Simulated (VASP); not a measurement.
# MgO (Fm-3m) in VASP: single point with r2SCAN

Aim: the single point of MgO with r2SCAN.

Program: VASP 6.6.1. These are calculated values, not measurements. Logs are shortened: lines on timing, memory, paths and dates and some standing lists are left out, and cuts for length are marked.

### 1 The cell of the first run

It takes space group Fm-3m (No. 225, cubic). Conventional cell: a = 4.204 Å, b = 4.204 Å, c = 4.204 Å, α = 90.00°, β = 90.00°, γ = 90.00°. Within 2.8 Å of Mg (site symmetry m-3m) lie 6 O at 2.10 Å. O (site symmetry m-3m) has 6 Mg at 2.10 Å within 2.8 Å.

### 2 Single point, r2SCAN

File POSCAR:

```
MgO
1.0
    2.9728762931      0.0000000000      0.0000000000
    1.4864381465      2.5745863921      0.0000000000
    1.4864381465      0.8581954640      2.4273433288
Mg O
1 1
Direct
    0.0000000000      0.0000000000      0.0000000000
    0.5000000000      0.5000000000      0.5000000000
```

File INCAR.step1:

```
SYSTEM = MgO
  PREC = Accurate
  ENCUT = 660
  ISMEAR = 0
  SIGMA = 0.05
  LREAL = .FALSE.
  LASPH = .TRUE.
  NELM = 120
  NBANDS = 11
  GGA = PE
  ALGO = Normal
  EDIFF = 1E-5
  LWAVE = .TRUE.
  LCHARG = .FALSE.
  GGA_COMPAT = .FALSE.
```

File INCAR.step2:

```
SYSTEM = MgO
  PREC = Accurate
  ENCUT = 660
  EDIFF = 1E-6
  ISMEAR = 0
  SIGMA = 0.05
  LREAL = .FALSE.
  LASPH = .TRUE.
  NELM = 120
  ALGO = Normal
  ISIF = 2
  LWAVE = .FALSE.
  LCHARG = .TRUE.
  METAGGA = R2SCAN
  LMIXTAU = .TRUE.
  LELF = .TRUE.
  LVHAR = .TRUE.
  NBANDS = 11
  ISTART = 1
  GGA_COMPAT = .FALSE.
```

File KPOINTS:

```
Automatic mesh
0
G
  9 9 9
  0 0 0
```

Potentials or basis: VASP PAW PBE potentials, release 64 (Mg, O).

The run is started by

```sh
$ cat potpaw_PBE.64/Mg/POTCAR potpaw_PBE.64/O/POTCAR > POTCAR
$ cp INCAR.step1 INCAR
$ mpirun -np 1 vasp_std > vasp.out
$ cp INCAR.step2 INCAR
$ mpirun -np 1 vasp_std > vasp.out
```

OUTCAR:

```text
SYSTEM = MgO
   PREC = Accurate
   ENCUT = 660
   EDIFF = 1E-6
   ISMEAR = 0
   LREAL = .FALSE.
   LASPH = .TRUE.
   NELM = 120
   ISIF = 2
   METAGGA = R2SCAN
   ISTART = 1

 ion  position               nearest neighbor table
   1  0.000  0.000  0.000-   2 2.10   2 2.10   2 2.10   2 2.10   2 2.10   2 2.10
   2  0.500  0.500  0.500-   1 2.10   1 2.10   1 2.10   1 2.10   1 2.10   1 2.10

  LATTYP: Found a face centered cubic cell.
 ALAT       =     4.2042819729

  Lattice vectors:

 A1 = (   2.9728762931,   0.0000000000,   0.0000000000)
 A2 = (   1.4864381465,   2.5745863921,   0.0000000000)
 A3 = (   1.4864381465,   0.8581954640,   2.4273433288)

Analysis of symmetry for initial positions (statically):
=====================================================================
 Subroutine PRICEL returns:
 Original cell was already a primitive cell.

 Routine SETGRP: Setting up the symmetry group for a
 face centered cubic supercell.

 Subroutine GETGRP returns: Found 48 space group operations
 (whereof 48 operations were pure point group operations)
 out of a pool of 48 trial point group operations.

The static configuration has the point symmetry O_h .

Analysis of symmetry for dynamics (positions and initial velocities):
=====================================================================
 Subroutine PRICEL returns:
 Original cell was already a primitive cell.

 Routine SETGRP: Setting up the symmetry group for a
 face centered cubic supercell.

 Subroutine GETGRP returns: Found 48 space group operations
 (whereof 48 operations were pure point group operations)
 out of a pool of 48 trial point group operations.

The dynamic configuration has the point symmetry O_h .

 Subroutine INISYM returns: Found 48 space group operations
 (whereof 48 operations are pure point group operations),
 and found     1 'primitive' translations

----------------------------------------------------------------------------------------

                                     Primitive cell

  volume of cell :      18.5787

  direct lattice vectors                    reciprocal lattice vectors
     2.972876293  0.000000000  0.000000000     0.336374575 -0.194205951 -0.137324345
     1.486438147  2.574586392  0.000000000     0.000000000  0.388411903 -0.137324345
     1.486438147  0.858195464  2.427343329     0.000000000  0.000000000  0.411973036

  length of vectors
     2.972876293  2.972876293  2.972876293     0.411973036  0.411973036  0.411973036

  position of ions in fractional coordinates (direct lattice)
     0.000000000  0.000000000  0.000000000
     0.500000000  0.500000000  0.500000000

  ion indices of the primitive-cell ions
   primitive index   ion index
                 1           1
                 2           2

----------------------------------------------------------------------------------------

 KPOINTS: Automatic mesh

Automatic generation of k-mesh.
 Grid dimensions read from file:
 generate k-points for:    9    9    9

 Generating k-lattice:

  Cartesian coordinates                     Fractional coordinates (reciprocal lattice)
     0.037374953 -0.021578439 -0.015258261     0.111111111 -0.000000000 -0.000000000
     0.000000000  0.043156878 -0.015258261     0.000000000  0.111111111  0.000000000
     0.000000000  0.000000000  0.045774782     0.000000000  0.000000000  0.111111111

  Length of vectors
     0.045774782  0.045774782  0.045774782

  Shift w.r.t. Gamma in fractional coordinates (k-lattice)
     0.000000000  0.000000000  0.000000000

 Subroutine IBZKPT returns following result:
 ===========================================

 Found     35 irreducible k-points:

 Following reciprocal coordinates:
            Coordinates               Weight
  0.000000  0.000000  0.000000      1.000000
  0.111111 -0.000000 -0.000000      8.000000
  0.222222 -0.000000 -0.000000      8.000000
  0.333333  0.000000  0.000000      8.000000
  0.444444 -0.000000 -0.000000      8.000000
  0.111111  0.111111  0.000000      6.000000
[... 16 lines left out ...]
 -0.333333  0.333333  0.000000     12.000000
  0.444444  0.444444 -0.000000      6.000000
 [... further k-points ...]
   k-points           NKPTS =     35   k-points in BZ     NKDIM =     35   number of bands    NBANDS=     11
   number of dos      NEDOS =    301   number of ions     NIONS =      2
   total plane-waves  NPLWV =  21952
   dimension x,y,z NGX =    28 NGY =   28 NGZ =   28
   dimension x,y,z NGXF=    56 NGYF=   56 NGZF=   56
   ions per type =               1   1
   NGX,Y,Z   is equivalent  to a cutoff of  15.66, 15.66, 15.66 a.u.
   NGXF,Y,Z  is equivalent  to a cutoff of  31.32, 31.32, 31.32 a.u.
 SYSTEM =  MgO
   PREC   = accura    normal or accurate (medium, high low for compatibility)
   ISTART =      1    job   : 0-new  1-cont  2-samecut
   ICHARG =      0    charge: 1-file 2-atom 10-const
   ISPIN  =      1    spin polarized calculation?
   LNONCOLLINEAR =      F non collinear calculations
   LSORBIT =      F    spin-orbit coupling
   LASPH  =      T    aspherical Exc in radial PAW
   ENCUT  =  660.0 eV  48.51 Ry    6.96 a.u.   6.23  6.23  6.23*2*pi/ulx,y,z
   NELM   =    120;   NELMIN=  2; NELMDL=  0     # of ELM steps
   EDIFF  = 0.1E-05   stopping-criterion for ELM
   LREAL  =      F    real-space projection
   EDIFFG = 0.1E-04   stopping-criterion for IOM
   NSW    =      0    number of steps for IOM
   IBRION =     -1    ionic relax: 0-MD 1-quasi-New 2-CG
   NFREE  =      0    steps in history (QN), initial steepest desc. (CG)
   ISIF   =      2    stress and relaxation
   ISYM   =      2    0-nonsym 1-usesym 2-fastsym
   POTIM  = 0.5000    time-step for ionic-motion
   TEBEG  =    0.0;   TEEND  =   0.0 temperature during run
   PSTRESS=    0.0 pullay stress
   NELECT =       8.0000    total number of electrons
   NUPDOWN=      -1.0000    fix difference up-down
   EMIN   =  10.00;   EMAX   =-10.00  energy-range for DOS
   EFERMI =   0.00;   METHOD = LEGACY
   ISMEAR =     0;   SIGMA  =   0.05  broadening in eV -4-tet -1-fermi 0-gaus
   EFERMI_NEDOS =   21; number of points for ismear=-14 and -15
   IALGO  =     38    algorithm
   IMIX   =      4    mixing-type and parameters
     AMIX     =   0.40;   BMIX     =  1.00
     AMIX_MAG =   1.60;   BMIX_MAG =  1.00
  volume/ion in A,a.u.               =       9.29        62.69
  Fermi-wavevector in a.u.,A,eV,Ry     =   1.236231  2.336138 20.793338  1.528267
  Thomas-Fermi vector in A             =   2.370848
   LORBIT       =      0    0 simple, 1 ext, 2 COOP (PROOUT), +10 PAW based schemes
   METAGGA = R2SCAN    functional components
   LHFCALC =     F    Hartree Fock is set to
   AEXX    =    0.0000 exact exchange contribution
   IVDW    =     0    specifies the selected vdW correction
   LEPSILON=     F    determine dielectric tensor
   LRPA    =     F    only Hartree local field effects (RPA)
 non-spin polarized calculation
 Gauss-broadening in eV      SIGMA  =   0.05
  energy-cutoff  :      660.00
  volume of cell :       18.58
 maximum number of plane-waves:       725
 NGX is ok and might be reduce to    28

 number of electron       7.9999999 magnetization

 Free energy of the ion-electron system (eV)
  ---------------------------------------------------
  ext. energy  EPLUGINS =         0.00000000
  ---------------------------------------------------
  free energy    TOTEN  =       -16.16740351 eV

  energy without entropy =      -16.16740351  energy(sigma->0) =      -16.16740351

 E-fermi :   3.1646     XC(G=0): -11.6207

 val. band max:        2.8134073257   @ k =   0.0000   0.0000   0.0000
 cond. band min:       8.4787033038   @ k =   0.0000   0.0000   0.0000
 fundamental gap:      5.6652959781
 Fermi energy:         3.1646394105

 k-point     1 :       0.0000    0.0000    0.0000
  band No.  band energies     occupation
      1     -15.4128      2.00000
      2       2.8134      2.00000
      3       2.8134      2.00000
      4       2.8134      2.00000
      5       8.4787      0.00000
      6      19.6856      0.00000
      7      19.6856      0.00000
      8      19.6856      0.00000
      9      23.8490      0.00000
     10      25.6206      0.00000
     11      25.6206      0.00000

 k-point     2 :       0.1111   -0.0000   -0.0000
  band No.  band energies     occupation
      1     -15.2841      2.00000
      2       2.0556      2.00000
      3       2.7279      2.00000
      4       2.7279      2.00000
      5       9.2166      0.00000
      6      18.2489      0.00000
      7      19.9946      0.00000
      8      19.9946      0.00000
      9      24.7999      0.00000
     10      24.7999      0.00000
     11      25.8086      0.00000

 k-point     3 :       0.2222   -0.0000   -0.0000
  band No.  band energies     occupation
      1     -14.9394      2.00000
      2       0.5510      2.00000
      3       2.5192      2.00000
      4       2.5192      2.00000
      5      10.5641      0.00000
      6      16.7048      0.00000
      7      20.5486      0.00000
      8      20.5486      0.00000
      9      24.2012      0.00000
     10      24.2012      0.00000
     11      26.5500      0.00000
[... 267 lines left out ...]
 k-point    23 :      -0.3333    0.3333    0.0000
  band No.  band energies     occupation
      1     -13.9280      2.00000
      2      -0.4209      2.00000
      3      -0.2767      2.00000
      4       1.7840      2.00000
      5      14.1338      0.00000
      6      16.1671      0.00000
      7      16.5877      0.00000
      8      21.9336      0.00000
      9      22.9361      0.00000
     10      27.3512      0.00000
     11      32.0654      0.00000

 k-point    24 :       0.4444    0.4444   -0.0000
  band No.  band energies     occupation
      1     -13.9481      2.00000
      2      -1.2351      2.00000
      3       1.4673      2.00000
      4       1.4673      2.00000
      5      12.9637      0.00000
      6      13.9121      0.00000
      7      17.1748      0.00000
      8      23.1677      0.00000
      9      23.1678      0.00000
     10      29.8425      0.00000
     11      30.8051      0.00000

 [... further k-points ...]

------------------------ aborting loop because EDIFF is reached ----------------------------------------

  FORCE on cell =-STRESS in cart. coord.  units (eV):
  Direction    XX          YY          ZZ          XY          YZ          ZX
  --------------------------------------------------------------------------------------
  -------------------------------------------------------------------------------------
  Total       -0.1661166     -0.1661166     -0.1661166      0.0000000      0.0000000      0.0000000
  in kB      -14.3254430    -14.3254430    -14.3254430      0.0000000      0.0000000      0.0000000
  external PRESSURE =     -14.3254430 kB  Pullay stress =       0.0000000 kB

 VOLUME and BASIS-vectors are now :
 -----------------------------------------------------------------------------
  energy-cutoff  :      660.00
  volume of cell :       18.58
      direct lattice vectors                 reciprocal lattice vectors
     2.972876293  0.000000000  0.000000000     0.336374575 -0.194205951 -0.137324345
     1.486438147  2.574586392  0.000000000     0.000000000  0.388411903 -0.137324345
     1.486438147  0.858195464  2.427343329     0.000000000  0.000000000  0.411973036

 POSITION                                       TOTAL-FORCE (eV/Angst)
 -----------------------------------------------------------------------------------
      0.00000      0.00000      0.00000         0.000000      0.000000      0.000000
      2.97288      1.71639      1.21367        -0.000000     -0.000000      0.000000
 -----------------------------------------------------------------------------------
    total drift:                                0.000000      0.000000      0.000000

  FREE ENERGIE OF THE ION-ELECTRON SYSTEM (eV)
  ---------------------------------------------------
  free  energy   TOTEN  =       -16.1674035148 eV

  energy  without entropy=      -16.1674035148  energy(sigma->0) =      -16.16740351
```

It took 60 s on 1 thread of Intel Xeon 8481C, shared host; peak memory 0.17 GiB.

What came out:

```
Free energy            : -16.1674 eV
Pressure               : -1.4 GPa
Band gap on the k mesh : 5.67 eV
```

Caveat: the PAW data sets were made with another functional, which shifts forces and pressure a little. r2SCAN opens gaps a little over a GGA but as a rule still falls short of measured ones.
